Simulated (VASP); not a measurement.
Ni2H:

```xyz
3
Lattice="2.5156 0.0000 0.0000 -1.2578 2.1785 0.0000 0.0000 0.0000 4.1837" Properties=species:S:1:pos:R:3 pbc="T T T"
Ni    1.2578    0.7262    1.2078
Ni    0.0000    0.0000    3.2238
H     0.0000    1.4524    0.1035
```

Base run:

```yaml
Program: VASP 6.6.1
Functional: PBEsol
Potentials_or_basis: VASP PAW PBE potentials, release 64 (Ni, H)
Cutoff: 600 eV
k_mesh: 10 × 10 × 6
Occupations: gaussian, width 0.02 eV
Spin: collinear spin, ferromagnetic start
Starting_moments: "[0.5, 0.47, 0.0] μB"
Fixed_moment: 0.9 μB
```

Its results: pressure -0.6 GPa; site moments Ni +0.47, +0.44; H -0.00 μB; largest force 0.073 eV/Å.

The run is repeated on the same cell with these changes: fixed moment from 0.9 μB to 3.6 μB; moments at the start from [0.5, 0.47, 0.0] to [1.59, 1.57, 0.13]. What comes out?

Pressure 27.3 GPa; site moments Ni +1.68, +1.67; H +0.06 μB; largest force 0.829 eV/Å.

Caveats: the PAW data sets were made with another functional, which shifts forces and pressure a little; the total moment is fixed, so each spin has its own Fermi level and the state may be an excited one; the stress differs along the axes, from 21 to 30 GPa (at least some runs).

Time and hardware: of two timed runs behind this (PBEsol single point; inputs of 3 atoms), the shorter needed 2.4 min of wall time and the longer 2.5 min, on one MPI rank of Intel Xeon 8259CL. Launch command: `mpirun -np 1 vasp_std > vasp.out`. The hosts were shared with other jobs.
